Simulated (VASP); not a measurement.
# NaCaSc (P1) in VASP: single point with HSE06

Aim: the single point of NaCaSc with HSE06.

Everything below comes from runs of VASP 6.6.1. Logs are shortened: lines on timing, memory, paths and dates and some standing lists are left out, and cuts for length are marked.

### 1 The cell of the first run

The typed cell holds 6 atoms: a = 4.288 Å, b = 4.224 Å, c = 8.661 Å, α = 75.86°, β = 77.40°, γ = 90.65°.

### 2 Single point, HSE06

POSCAR reads:

```
NaCaSc
1.0
   -0.0241800000      4.2875440000      0.0615710000
    4.2235920000     -0.0241800000     -0.0073600000
    2.1132270000      2.0185740000     -8.1535900000
Sc Ca Na
2 2 2
Direct
    0.4870680000      0.0045060000      0.0026390000
    0.9908110000      0.4482850000      0.0118870000
    0.3063680000      0.3471620000      0.3606270000
    0.6685960000      0.6347100000      0.6551600000
    0.1208020000      0.1572700000      0.7407500000
    0.8938010000      0.8765410000      0.2603520000
```

INCAR.step1 reads:

```
ALGO = Normal
EDIFF = 1E-5
ENCUT = 520
GGA = PE
ISIF = 2
ISMEAR = -1
LASPH = T
LREAL = F
LWAVE = T
NBANDS = 37
NELM = 100
PREC = Accurate
SIGMA = 0.0602
```

INCAR.step2 reads:

```
ALGO = Normal
EDIFF = 1E-6
ENCUT = 520
GGA = PE
HFSCREEN = 0.2079
ISIF = 2
ISMEAR = -1
ISTART = 1
LASPH = T
LCHARG = T
LELF = T
LHFCALC = T
LREAL = F
LVHAR = T
LWAVE = F
NBANDS = 37
NELM = 100
PREC = Accurate
PRECFOCK = Fast
SIGMA = 0.0602
```

KPOINTS reads:

```
k-points
0
Gamma
  3 3 1
```

Potentials or basis: VASP PAW PBE potentials, release 64 (Sc_sv, Ca_sv, Na_pv).

Launch:

```console
$ cat potpaw_PBE.64/Sc_sv/POTCAR potpaw_PBE.64/Ca_sv/POTCAR potpaw_PBE.64/Na_pv/POTCAR > POTCAR
$ cp INCAR.step1 INCAR
$ mpirun -np 1 vasp_std > vasp.out
$ cp INCAR.step2 INCAR
$ mpirun -np 1 vasp_std > vasp.out
```

OUTCAR:

```text
EDIFF = 1E-6
   ENCUT = 520
   GGA = PE
   HFSCREEN = 0.2079
   ISIF = 2
   ISMEAR = -1
   ISTART = 1
   LASPH = T
   LHFCALC = T
   LREAL = F
   NELM = 100
   PREC = Accurate
   PRECFOCK = Fast

 ion  position               nearest neighbor table
   1  0.487  0.005  0.003-   2 2.85   2 2.87   6 2.94   5 2.98   6 3.07   5 3.08   2 3.13   2 3.21

   2  0.991  0.448  0.012-   6 2.77   1 2.85   5 2.86   1 2.87   6 3.10   1 3.13   1 3.21
   3  0.306  0.347  0.361-   6 2.95
   4  0.669  0.635  0.655-   5 2.89   5 2.92
   5  0.121  0.157  0.741-   2 2.86   4 2.89   4 2.92   1 2.98   1 3.08
   6  0.894  0.877  0.260-   2 2.77   1 2.94   3 2.95   1 3.07   2 3.10

  LATTYP: Found a triclinic cell.
 ALAT       =    10.5181952974
 B/A-ratio  =     0.4015582053
 C/A-ratio  =     0.4076796565
 COS(alpha) =     0.0113880423
 COS(beta)  =     0.1887720153
 COS(gamma) =     0.6019563130

  Lattice vectors:

 A1 = (  -6.3339570000,   2.0669340000,  -8.1388700000)
 A2 = (  -4.2235920000,   0.0241800000,   0.0073600000)
 A3 = (  -0.0241800000,   4.2875440000,   0.0615710000)

Analysis of symmetry for initial positions (statically):
=====================================================================
 Subroutine PRICEL returns:
 Original cell was already a primitive cell.

 Routine SETGRP: Setting up the symmetry group for a
 triclinic supercell.

 Subroutine GETGRP returns: Found  1 space group operations
 (whereof  1 operations were pure point group operations)
 out of a pool of  2 trial point group operations.

The static configuration has the point symmetry C_1 .

Analysis of symmetry for dynamics (positions and initial velocities):
=====================================================================
 Subroutine PRICEL returns:
 Original cell was already a primitive cell.

 Routine SETGRP: Setting up the symmetry group for a
 triclinic supercell.

 Subroutine GETGRP returns: Found  1 space group operations
 (whereof  1 operations were pure point group operations)
 out of a pool of  2 trial point group operations.

The dynamic configuration has the point symmetry C_1 .

 Subroutine INISYM returns: Found  1 space group operations
 (whereof  1 operations are pure point group operations),
 and found     1 'primitive' translations

----------------------------------------------------------------------------------------

                                     Primitive cell

  volume of cell :     148.1083

  direct lattice vectors                    reciprocal lattice vectors
    -0.024180000  4.287544000  0.061571000     0.001431456  0.232410239  0.057908511
     4.223592000 -0.024180000 -0.007360000     0.236875063  0.000452644  0.061504745
     2.113227000  2.018574000 -8.153590000    -0.000203010  0.001754614 -0.122263591

  length of vectors
     4.288054246  4.223667627  8.661489435     0.239520279  0.244730125  0.122276349

  position of ions in fractional coordinates (direct lattice)
     0.487068000  0.004506000  0.002639000
     0.990811000  0.448285000  0.011887000
     0.306368000  0.347162000  0.360627000
     0.668596000  0.634710000  0.655160000
     0.120802000  0.157270000  0.740750000
     0.893801000  0.876541000  0.260352000

  ion indices of the primitive-cell ions
   primitive index   ion index
                 1           1
                 2           2
                 3           3
                 4           4
                 5           5
                 6           6

----------------------------------------------------------------------------------------

 KPOINTS: k-points

Automatic generation of k-mesh.
 Grid dimensions read from file:
 generate k-points for:    3    3    1

 Generating k-lattice:

  Cartesian coordinates                     Fractional coordinates (reciprocal lattice)
     0.000477152  0.077470080  0.019302837     0.333333333 -0.000000000  0.000000000
     0.078958354  0.000150881  0.020501582     0.000000000  0.333333333 -0.000000000
    -0.000203010  0.001754614 -0.122263591     0.000000000  0.000000000  1.000000000

  Length of vectors
     0.079840093  0.081576708  0.122276349

  Shift w.r.t. Gamma in fractional coordinates (k-lattice)
     0.000000000  0.000000000  0.000000000

 Subroutine IBZKPT returns following result:
 ===========================================

 Found      5 irreducible k-points:

 Following reciprocal coordinates:
            Coordinates               Weight
  0.000000  0.000000  0.000000      1.000000
  0.333333  0.000000  0.000000      2.000000
  0.000000  0.333333  0.000000      2.000000
  0.333333  0.333333  0.000000      2.000000
 -0.333333  0.333333  0.000000      2.000000
   k-points           NKPTS =      5   k-points in BZ     NKDIM =      9   number of bands    NBANDS=     37
   number of dos      NEDOS =    301   number of ions     NIONS =      6
   total plane-waves  NPLWV =  65536
   dimension x,y,z NGX =    32 NGY =   32 NGZ =   64
   dimension x,y,z NGXF=    64 NGYF=   64 NGZF=  128
   ions per type =               2   2   2
   NGX,Y,Z   is equivalent  to a cutoff of  12.41, 12.60, 12.28 a.u.
   NGXF,Y,Z  is equivalent  to a cutoff of  24.81, 25.19, 24.57 a.u.
 SYSTEM =  unknown system
   PREC   = accura    normal or accurate (medium, high low for compatibility)
   ISTART =      1    job   : 0-new  1-cont  2-samecut
   ICHARG =      0    charge: 1-file 2-atom 10-const
   ISPIN  =      1    spin polarized calculation?
   LNONCOLLINEAR =      F non collinear calculations
   LSORBIT =      F    spin-orbit coupling
   LASPH  =      T    aspherical Exc in radial PAW
   ENCUT  =  520.0 eV  38.22 Ry    6.18 a.u.   7.97  7.85 16.10*2*pi/ulx,y,z
   NELM   =    100;   NELMIN=  2; NELMDL=  0     # of ELM steps
   EDIFF  = 0.1E-05   stopping-criterion for ELM
   LREAL  =      F    real-space projection
   EDIFFG = 0.1E-04   stopping-criterion for IOM
   NSW    =      0    number of steps for IOM
   IBRION =     -1    ionic relax: 0-MD 1-quasi-New 2-CG
   NFREE  =      0    steps in history (QN), initial steepest desc. (CG)
   ISIF   =      2    stress and relaxation
   ISYM   =      3    0-nonsym 1-usesym 2-fastsym
   POTIM  = 0.5000    time-step for ionic-motion
   TEBEG  =    0.0;   TEEND  =   0.0 temperature during run
   PSTRESS=    0.0 pullay stress
   NELECT =      56.0000    total number of electrons
   NUPDOWN=      -1.0000    fix difference up-down
   EMIN   =  10.00;   EMAX   =-10.00  energy-range for DOS
   EFERMI =   0.00;   METHOD = LEGACY
   ISMEAR =    -1;   SIGMA  =   0.06  broadening in eV -4-tet -1-fermi 0-gaus
   EFERMI_NEDOS =   21; number of points for ismear=-14 and -15
   IALGO  =     38    algorithm
   IMIX   =      1    mixing-type and parameters
     AMIX     =   0.40;   BMIX     =  1.00
     AMIX_MAG =   1.60;   BMIX_MAG =  1.00
  volume/ion in A,a.u.               =      24.68       166.58
  Fermi-wavevector in a.u.,A,eV,Ry     =   1.183798  2.237054 19.066911  1.401378
  Thomas-Fermi vector in A             =   2.320025
   LORBIT       =      0    0 simple, 1 ext, 2 COOP (PROOUT), +10 PAW based schemes
   GGA     = PE    functional components
   LHFCALC =     T    Hartree Fock is set to
   PRECFOCK=fast      Normal, Fast or Accurate (Low or Medium for compatibility)
   ENCUT4O =  -1.0   cutoff for four orbital integrals eV
   NKREDX  =     1    reduce k-point grid by
   NKREDY  =     1    reduce k-point grid by
   NKREDZ  =     1    reduce k-point grid by
   AEXX    =    0.2500 exact exchange contribution
   HFSCREEN=    0.2079 screening length (either q_TF or 0.3 A-1)
   HFSCREENC=   0.2079 screening length for correlation (either q_TF or 0.3 A-1)
   ENCUTFOCK=  -1.0 apply spherical cutoff to Coloumb kernel
   IVDW    =     0    specifies the selected vdW correction
   LEPSILON=     F    determine dielectric tensor
   LRPA    =     F    only Hartree local field effects (RPA)
 non-spin polarized calculation
  energy-cutoff  :      520.00
  volume of cell :      148.11
 maximum number of plane-waves:      3997
  NGX = 18; NGY = 18; NGZ = 36

 number of electron      56.0000006 magnetization

 Free energy of the ion-electron system (eV)
  ---------------------------------------------------
  ext. energy  EPLUGINS =         0.00000000
  ---------------------------------------------------
  free energy    TOTEN  =       -17.57719392 eV

  energy without entropy =      -17.55594573  energy(sigma->0) =      -17.56656982

 E-fermi :   3.6268     XC(G=0):  -7.5610

 val. band max:        3.4585336951   @ k =  -0.3333   0.3333   0.0000
 cond. band min:       3.7787948005   @ k =   0.0000   0.0000   0.0000
 fundamental gap:      0.3202611054
 Fermi energy:         3.6268268634

 k-point     1 :       0.0000    0.0000    0.0000
  band No.  band energies     occupation
      1     -50.8293      2.00000
      2     -50.6965      2.00000
      3     -41.6466      2.00000
      4     -41.6202      2.00000
      5     -28.0636      2.00000
      6     -28.0235      2.00000
[... 29 lines left out ...]
     36       6.5240      0.00000
     37       6.6177      0.00000

 k-point     2 :       0.3333    0.0000    0.0000
  band No.  band energies     occupation
      1     -50.8019      2.00000
      2     -50.7226      2.00000
      3     -41.6441      2.00000
      4     -41.6204      2.00000
      5     -28.0081      2.00000
      6     -27.9737      2.00000
[... 29 lines left out ...]
     36       6.1194      0.00000
     37       6.3558      0.00000

 k-point     3 :       0.0000    0.3333    0.0000
  band No.  band energies     occupation
      1     -50.8104      2.00000
      2     -50.7138      2.00000
      3     -41.6441      2.00000
      4     -41.6198      2.00000
      5     -27.9914      2.00000
      6     -27.9640      2.00000
[... 29 lines left out ...]
     36       6.0464      0.00000
     37       6.3107      0.00000

 k-point     4 :       0.3333    0.3333    0.0000
  band No.  band energies     occupation
      1     -50.7927      2.00000
      2     -50.7300      2.00000
      3     -41.6424      2.00000
      4     -41.6193      2.00000
      5     -28.1091      2.00000
      6     -28.0244      2.00000
[... 29 lines left out ...]
     36       5.6618      0.00000
     37       6.2842      0.00000

 k-point     5 :      -0.3333    0.3333    0.0000
  band No.  band energies     occupation
      1     -50.7945      2.00000
      2     -50.7281      2.00000
      3     -41.6424      2.00000
      4     -41.6192      2.00000
      5     -28.1192      2.00000
      6     -28.0254      2.00000
[... 29 lines left out ...]
     36       5.2921      0.00000
     37       6.2750      0.00000

------------------------ aborting loop because EDIFF is reached ----------------------------------------

  FORCE on cell =-STRESS in cart. coord.  units (eV):
  Direction    XX          YY          ZZ          XY          YZ          ZX
  --------------------------------------------------------------------------------------
  -------------------------------------------------------------------------------------
  Total       11.1432587     11.9337930     12.4589056      1.7480246      0.1317373      1.4673021
  in kB      120.5433937    129.0950836    134.7755450     18.9094431      1.4250828     15.8726971
  external PRESSURE =     128.1380074 kB  Pullay stress =       0.0000000 kB

 VOLUME and BASIS-vectors are now :
 -----------------------------------------------------------------------------
  energy-cutoff  :      520.00
  volume of cell :      148.11
      direct lattice vectors                 reciprocal lattice vectors
    -0.024180000  4.287544000  0.061571000     0.001431456  0.232410239  0.057908511
     4.223592000 -0.024180000 -0.007360000     0.236875063  0.000452644  0.061504745
     2.113227000  2.018574000 -8.153590000    -0.000203010  0.001754614 -0.122263591

 POSITION                                       TOTAL-FORCE (eV/Angst)
 -----------------------------------------------------------------------------------
      0.01283      2.09354      0.00844        -1.115393      0.397778     -0.060580
      1.89454      4.26130     -0.03922         1.812397     -0.199809      0.366536
      2.22095      2.03312     -2.92410        -0.498344      0.452096      0.026929
      4.04909      4.17378     -5.30541         1.080223     -0.090204      0.204357
      2.22670      2.00940     -6.03349        -1.039543     -0.028397      0.530591
      4.23072      4.33656     -2.07422        -0.239340     -0.531464     -1.067833
 -----------------------------------------------------------------------------------
    total drift:                               -0.000123      0.000585      0.000100

  FREE ENERGIE OF THE ION-ELECTRON SYSTEM (eV)
  ---------------------------------------------------
  free  energy   TOTEN  =       -17.5771939161 eV

  energy  without entropy=      -17.5559457287  energy(sigma->0) =      -17.56656982
```

Run time: 17 min. Hardware: 1 thread of Intel Xeon Platinum 8175M at 2.50GHz (Skylake/Cascade Lake), shared host; peak memory 0.38 GiB.

Results:

```
Free energy            : -17.5772 eV
Pressure               : 12.8 GPa
Largest force          : 1.860 eV/Å
Band gap on the k mesh : zero (bands 28 and 29 overlap by 0.40 eV)
```

Forces in eV/Å, atoms in the order of the input:
```
Sc  -1.115  0.398 -0.061
Sc   1.812 -0.200  0.367
Ca  -0.498  0.452  0.027
Ca   1.080 -0.090  0.204
Na  -1.040 -0.028  0.531
Na  -0.239 -0.531 -1.068
```

Levels at points of the mesh, in eV from the Fermi level:
```tsv
k point	band 26	band 27	band 28	band 29	band 30	band 31
(0.00, 0.00, 0.00)	-2.06	0.15	0.23	0.41	0.65	0.68
```

Caveat: the k points lie up to 0.77 Å⁻¹ apart; the PAW data sets were made with another functional, which shifts forces and pressure a little.
